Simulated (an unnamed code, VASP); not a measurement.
## Bi2S in VASP and in the unnamed code

Contents of INCAR:

```
PREC = Accurate ; ENCUT = 600
EDIFF = 1E-6 ; ISMEAR = 0
SIGMA = 0.1 ; LREAL = F
LASPH = T ; NELM = 80
ALGO = Normal ; ISIF = 3
LWAVE = F ; LCHARG = F
GGA = PE ; IBRION = 2
NSW = 90 ; EDIFFG = -0.04
```

The input KPOINTS:

```
Automatic mesh
0
Gamma
  4 4 6
```

Contents of POSCAR:

```
Bi2S
1.0
    4.8995724634     -4.9263908307      0.0000000000
    4.8995724634      4.9263908307      0.0000000000
    0.0000000000      0.0000000000      2.7731269797
Bi S
2 1
Direct
    0.2870355469      0.7129644531      0.0000000000
    0.7129644531      0.2870355469      0.0000000000
    0.0000000000      0.0000000000      0.0000000000
```

Input for the unnamed code:

```yaml
crystal:
  lattice:
    - [4.8995724634, -4.9263908307, 0.0]
    - [4.8995724634, 4.9263908307, 0.0]
    - [0.0, 0.0, 2.7731269797]
  atoms:
    - { symbol: Bi, position: [0.2870355469, 0.7129644531, 0.0] }
    - { symbol: Bi, position: [0.7129644531, 0.2870355469, 0.0] }
    - { symbol: S, position: [0.0, 0.0, 0.0] }
basis:
  ecutwfc: 420
kpoints:
  mp_grid: { grid: [4, 4, 6] }
hamiltonian:
  xc: pbe
scf:
  occupations: { method: gaussian, width: 0.1 }
  lower_state_search: "off"
output:
  forces: true
  stress: true
  eigenvalues: true
relax:
  adjacent_minimum: "off"
  f_tol: 0.04
  max_steps: 70
  cell: { stress_tol: 0.4 }
```

Alike in both runs: task relaxation of cell and atoms; functional PBE; k mesh 4 × 4 × 6; occupations gaussian, width 0.1 eV; no spin polarisation.

|  | VASP | unnamed code |
| --- | --- | --- |
| version | VASP 6.6.1 | unnamed code |
| potentials or method | VASP PAW PBE potentials, release 64 (Bi_d, S), cutoff 600 eV | scalar-relativistic, plane waves, PAW |
| valence electrons in the cell | 36 | 36 |

|  | VASP | unnamed code | unnamed code less VASP |
| --- | --- | --- | --- |
| gap on the k mesh at the Fermi level, each at its own relaxed structure (eV) | none | none | - |
| relaxed volume (Å³/atom) | 29.48 | 29.40 | -0.081 |
| relaxed length of the cell vector where the two differ most in proportion (Å) | 3.221 | 3.211 | -0.0094 |

A gap of «none» marks a metal or a gap that the smearing closes.

The k mesh is coarse, so the values compare programs but aren't converged. Spin-orbit coupling is off throughout. Noted on VASP's run: the volume moved by over 15 %.

How long it took:

|  | VASP | unnamed code |
| --- | --- | --- |
| wall time | not given | 96 s |
| run on | 1 core | 1 thread |
| processor | Intel Xeon 6975P-C (Granite Rapids) | Arm Neoverse V1 |
| launch command | `mpirun -np 1 vasp_std > vasp.out` | `dft run input.yaml --threads 1 --pin off --max-ram 2560MiB --backend cpu --events-out ev --progress --plain --runs-dir out` |

Each run was timed once on a shared host, so it is rough. The unnamed code's time covers its whole relaxation, of 16 steps. The unnamed code was a development build.
